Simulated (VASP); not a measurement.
A run of VASP 6.6.1 is set up as follows.

INCAR

```
ALGO = Normal ; EDIFF = 1E-6
ENCUT = 520 ; GGA = PE
ISIF = 2 ; ISMEAR = 0
LASPH = True ; LCHARG = False
LREAL = Auto ; LWAVE = False
NBANDS = 90 ; NELM = 100
PREC = Accurate ; SIGMA = 0.1
```

Contents of KPOINTS:

```
k-points
0
Gamma
  4 4 1
```

POSCAR

```
W8C8F
1.0
    5.6779000000      0.0000000000      0.0000000000
   -2.8389500000      4.9172060000      0.0000000000
    0.0000000000      0.0000000000     15.1826300000
W C F
8 8 1
Direct
    0.0000000000      0.0000000000      0.0658646756
   -0.0002457869      0.0014577384      0.2563078334
    0.0000000000      0.5000000000      0.0658646756
   -0.0002490126      0.4983413345      0.2563065819
    0.5000000000      0.0000000000      0.0658646756
    0.4997215634     -0.0001155128      0.2619247785
    0.5000000000      0.5000000000      0.0658646756
    0.5051734899      0.5026096120      0.2515064913
    0.3343561236      0.1650154580      0.1548430015
    0.3285206028      0.1867863579      0.3368427604
    0.3343543905      0.6693579647      0.1548418818
    0.3285189642      0.6417963779      0.3368392696
    0.8300805983      0.1650496237      0.1557568748
    0.8367680354      0.1684112888      0.3350089543
    0.8373625889      0.6686894956      0.1523992220
    0.8265007557      0.6632789027      0.3302655732
    0.3259615927      0.4130105592      0.4260147287
```

Potentials or basis: VASP PAW PBE potentials, release 64 (W_sv, C, F).

Launch:

```bash
$ cat potpaw_PBE.64/W_sv/POTCAR potpaw_PBE.64/C/POTCAR potpaw_PBE.64/F/POTCAR > POTCAR
$ mpirun -np 1 vasp_std > vasp.out
```

Problem. Predict the band gap on the k mesh.

Solution. Zero (an odd number of electrons rules out a gap without spin polarisation).

Problem. What does it give for the largest force?

Solution. 0.437 eV/Å.

Forces on the atoms (eV/Å):
```
W   -0.021  0.165 -0.072
W    0.005  0.001 -0.034
W    0.132 -0.099 -0.072
W    0.004  0.003 -0.034
W   -0.004 -0.002  0.337
W   -0.020 -0.012 -0.015
W   -0.053 -0.030 -0.432
W   -0.011 -0.006 -0.045
C    0.002 -0.005  0.001
C    0.000 -0.014  0.068
C   -0.004  0.004  0.001
C   -0.012  0.006  0.069
C   -0.002 -0.001  0.003
C    0.001  0.000  0.090
C    0.005  0.002 -0.003
C   -0.015 -0.008  0.106
F   -0.007 -0.004  0.033
```

Caveat: there is no dipole correction, which matters where the two faces differ; spin-orbit coupling is left out, which moves the levels of the heavy elements; an odd number of electrons without spin polarisation forces a metal; a magnetic or distorted state may lie lower.

Timing: the PBE single point behind this (17 atoms in its input) needed 9.9 min of wall time on one MPI rank of AMD EPYC 9R45 (Zen 5). The host was shared with other jobs.
